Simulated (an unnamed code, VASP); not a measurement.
## One calculation of TiC, two programs

```
CELL_PARAMETERS angstrom
0.00000 2.03640 2.44368
2.03640 0.00000 2.44368
2.03640 2.03640 0.00000
ATOMIC_POSITIONS crystal
Ti 0.00000 0.00000 0.00000
C 0.50000 0.50000 0.50000
```

Alike in both runs: task single point; functional r2SCAN; k mesh 26 × 26 × 26; occupations gaussian, width 0.15 eV; no spin polarisation.

```csv
,VASP,unnamed code
version,VASP 6.6.1,unnamed code
potentials or method,"VASP PAW PBE potentials, release 64 (Ti_sv, C)","scalar-relativistic, plane waves, PAW"
plane-wave cutoff (eV),520,500
valence electrons in the cell,16,16
```

```csv
,VASP,unnamed code,unnamed code less VASP
gap on the k mesh at the Fermi level (eV),none,none,-
pressure (GPa),16.4,15.5,-0.85
"traceless stress, the component that is largest in VASP (GPa)",-42.93,-42.35,+0.579
```

VASP's potentials were made for PBE, not for r2SCAN. A gap of «none» marks a metal or a gap that the smearing closes.

Run times:

- unnamed code: 84 s of wall time on 1 thread of an Intel Xeon at 2.5 GHz (Skylake/Cascade Lake), started by `dft run input.yaml --threads 1 --pin off --max-ram 2560MiB --backend cpu --events-out ev --progress --plain --runs-dir out`.

Each run was timed once on a host shared with other jobs, which can slow it. A time includes anything else that the run computed. The unnamed code was a development build.
